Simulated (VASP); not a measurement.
# CdTe in VASP: a series of runs, part 2 of 2

VASP 6.6.1.

## Step 3: Single point, PBE

File INCAR:

```
PREC     = Accurate       # precision mode
ENCUT    = 500            # plane-wave cutoff, eV
EDIFF    = 1E-6           # SCF threshold, eV
ISMEAR   = 0              # smearing method
SIGMA    = 0.01           # smearing width, eV
LREAL    = False          # projectors in reciprocal space
LASPH    = True           # aspherical terms in the spheres
NELM     = 120            # most SCF steps
ALGO     = Normal         # electronic algorithm
ISIF     = 2              # what is computed and relaxed
LWAVE    = False          # write WAVECAR
LCHARG   = False          # write CHGCAR
GGA      = PE             # functional
NBANDS   = 26             # bands
GGA_COMPAT= False
```

File KPOINTS:

```
Automatic mesh
0
Gamma
  8 6 8
```

File POSCAR:

```
CdTe
1.0
    4.6534731178     -0.0540197829      0.5017553420
   -0.0915698093      6.4329819772      1.5418389627
   -0.5004506589     -1.0913939910      4.5238782204
Cd Te
2 2
Direct
    0.8749910038      0.2995569805      0.5872586644
    0.3750089962      0.7995569805      1.0872888756
    0.8749814158      0.0495380994      0.0873025301
    0.3750185842      0.5495380994      0.5872450099
```

Potentials or basis: VASP PAW PBE potentials, release 64 (Cd, Te).

Launch:

```bash
cat potpaw_PBE.64/Cd/POTCAR potpaw_PBE.64/Te/POTCAR > POTCAR
mpirun -np 1 vasp_std > vasp.out
```

OUTCAR:

```text
PREC = Accurate
   ENCUT = 500
   EDIFF = 1E-6
   ISMEAR = 0
   LREAL = False
   LASPH = True
   NELM = 120
   ISIF = 2
   GGA = PE

 ion  position               nearest neighbor table
   1  0.875  0.300  0.587-   3 2.87   4 2.87   4 2.87   3 2.87
   2  0.375  0.800  0.087-   4 2.87   3 2.87   3 2.87   4 2.87
   3  0.875  0.050  0.087-   1 2.87   2 2.87   2 2.87   1 2.87
   4  0.375  0.550  0.587-   2 2.87   1 2.87   1 2.87   2 2.87

  LATTYP: Found a simple orthorhombic cell.
 ALAT       =     4.6804984626
 B/A-ratio  =     1.0000552948
 C/A-ratio  =     1.4134835430

  Lattice vectors:

 A1 = (  -0.5004506589,  -1.0913939910,   4.5238782204)
 A2 = (   4.6534731178,  -0.0540197829,   0.5017553420)
 A3 = (  -0.0915698093,   6.4329819772,   1.5418389627)

Analysis of symmetry for initial positions (statically):
=====================================================================
 Subroutine PRICEL returns:
 Original cell was already a primitive cell.

 Routine SETGRP: Setting up the symmetry group for a
 simple orthorhombic supercell.

 Subroutine GETGRP returns: Found  2 space group operations
 (whereof  1 operations were pure point group operations)
 out of a pool of  8 trial point group operations.

The static configuration has the point symmetry C_1 .
 The point group associated with its full space group is C_2 .

Analysis of symmetry for dynamics (positions and initial velocities):
=====================================================================
 Subroutine PRICEL returns:
 Original cell was already a primitive cell.

 Routine SETGRP: Setting up the symmetry group for a
 simple orthorhombic supercell.

 Subroutine GETGRP returns: Found  2 space group operations
 (whereof  1 operations were pure point group operations)
 out of a pool of  8 trial point group operations.

The dynamic configuration has the point symmetry C_1 .
 The point group associated with its full space group is C_2 .
[... 121 lines left out ...]
   IMIX   =      4    mixing-type and parameters
     AMIX     =   0.40;   BMIX     =  1.00
     AMIX_MAG =   1.60;   BMIX_MAG =  1.00
  volume/ion in A,a.u.               =      36.24       244.53
  Fermi-wavevector in a.u.,A,eV,Ry     =   1.029071  1.944662 14.408392  1.058987
  Thomas-Fermi vector in A             =   2.163100
   LORBIT       =      0    0 simple, 1 ext, 2 COOP (PROOUT), +10 PAW based schemes
   GGA     = PE    functional components
   LHFCALC =     F    Hartree Fock is set to
   AEXX    =    0.0000 exact exchange contribution
   IVDW    =     0    specifies the selected vdW correction
   LEPSILON=     F    determine dielectric tensor
   LRPA    =     F    only Hartree local field effects (RPA)
 non-spin polarized calculation
 Gauss-broadening in eV      SIGMA  =   0.01
  energy-cutoff  :      500.00
  volume of cell :      144.94
 maximum number of plane-waves:      3712
 NGX is ok and might be reduce to    36
   NGX = 17   NGY = 25   NGZ = 17

 number of electron      36.0000001 magnetization

 Free energy of the ion-electron system (eV)
  ---------------------------------------------------
  ext. energy  EPLUGINS =         0.00000000
  ---------------------------------------------------
  free energy    TOTEN  =        -9.62521563 eV

  energy without entropy =       -9.62521563  energy(sigma->0) =       -9.62521563

 E-fermi :   1.8765     XC(G=0):  -8.3090

 val. band max:        1.7981340343   @ k =   0.0000   0.0000   0.0000
 cond. band min:       2.3799286666   @ k =   0.0000   0.0000   0.0000
 fundamental gap:      0.5817946323
 Fermi energy:         1.8764913839

 k-point     1 :       0.0000    0.0000    0.0000
  band No.  band energies     occupation
      1      -9.0368      2.00000
      2      -8.5933      2.00000
      3      -6.2924      2.00000
      4      -6.2923      2.00000
      5      -6.2922      2.00000
      6      -6.1580      2.00000
[... 685 lines left out ...]
     25       8.0406      0.00000
     26       8.5736      0.00000

 [... further k-points ...]

------------------------ aborting loop because EDIFF is reached ----------------------------------------

  FORCE on cell =-STRESS in cart. coord.  units (eV):
  Direction    XX          YY          ZZ          XY          YZ          ZX
  --------------------------------------------------------------------------------------
  -------------------------------------------------------------------------------------
  Total        0.0906513      0.0935843      0.0903981     -0.0000533      0.0008109      0.0000365
  in kB        1.0020592      1.0344808      0.9992606     -0.0005887      0.0089642      0.0004031
  external PRESSURE =       1.0119336 kB  Pullay stress =       0.0000000 kB

 VOLUME and BASIS-vectors are now :
 -----------------------------------------------------------------------------
  energy-cutoff  :      500.00
  volume of cell :      144.94
      direct lattice vectors                 reciprocal lattice vectors
     4.653473118 -0.054019783  0.501755342     0.212395336 -0.002465581  0.022901250
    -0.091569809  6.432981977  1.541838963    -0.002092120  0.146976062  0.035226808
    -0.500450659 -1.091393991  4.523878220    -0.022844289 -0.049819268  0.206503152

 POSITION                                       TOTAL-FORCE (eV/Angst)
 -----------------------------------------------------------------------------------
      3.75042      1.23885      3.55759         0.000378     -0.000379      0.000696
      1.62820      5.02801      1.81584        -0.000372     -0.000033     -0.000795
      4.02348      0.17613      0.91035         0.000750      0.000437     -0.000870
      1.40093      2.87399      3.69209        -0.000756     -0.000025      0.000969
 -----------------------------------------------------------------------------------
    total drift:                                0.000017     -0.000300     -0.000188

  FREE ENERGIE OF THE ION-ELECTRON SYSTEM (eV)
  ---------------------------------------------------
  free  energy   TOTEN  =        -9.6252156330 eV

  energy  without entropy=       -9.6252156330  energy(sigma->0) =       -9.62521563
```

OSZICAR:

```text
N       E                     dE             d eps       ncg     rms          rms(c)
DAV:   1     0.207415278075E+03    0.20742E+03   -0.15353E+04  7072   0.114E+03
DAV:   2    -0.380762573179E+00   -0.20780E+03   -0.20183E+03  7804   0.281E+02
DAV:   3    -0.997196552483E+01   -0.95912E+01   -0.95451E+01  8298   0.609E+01
DAV:   4    -0.100926613496E+02   -0.12070E+00   -0.12064E+00  9038   0.594E+00
DAV:   5    -0.100938899841E+02   -0.12286E-02   -0.12286E-02  8040   0.620E-01    0.695E+00
DAV:   6    -0.964883805606E+01    0.44505E+00   -0.87546E-01  7592   0.858E+00    0.580E+00
DAV:   7    -0.962312346938E+01    0.25715E-01   -0.30545E-01  7686   0.267E+00    0.221E+00
DAV:   8    -0.962437921081E+01   -0.12557E-02   -0.23906E-02  7438   0.148E+00    0.747E-01
DAV:   9    -0.962516835583E+01   -0.78915E-03   -0.30962E-03  7716   0.489E-01    0.163E-01
DAV:  10    -0.962512763141E+01    0.40724E-04   -0.42210E-04  7490   0.199E-01    0.789E-02
DAV:  11    -0.962522269449E+01   -0.95063E-04   -0.29072E-04  8062   0.107E-01    0.505E-02
DAV:  12    -0.962521539184E+01    0.73027E-05   -0.23349E-05  7978   0.420E-02    0.349E-02
DAV:  13    -0.962521404805E+01    0.13438E-05   -0.53888E-06  7650   0.940E-03    0.982E-03
DAV:  14    -0.962521541159E+01   -0.13635E-05   -0.47831E-06  6406   0.112E-02    0.123E-02
DAV:  15    -0.962521563302E+01   -0.22143E-06   -0.15567E-07  4286   0.245E-03
   1 F= -.96252156E+01 E0= -.96252156E+01  d E =-.373952E-31
```

It took 8 min on 1 thread of Oxide Virtual Turin-like, shared host; peak memory 0.51 GiB.

What came out:

```
Free energy            : -9.6252 eV
Pressure               : 0.1 GPa
Band gap on the k mesh : 0.58 eV
```

Caveat: semilocal functionals underestimate gaps, and a narrow one can read as zero; spin-orbit coupling is left out, which moves the levels of the heavy elements.
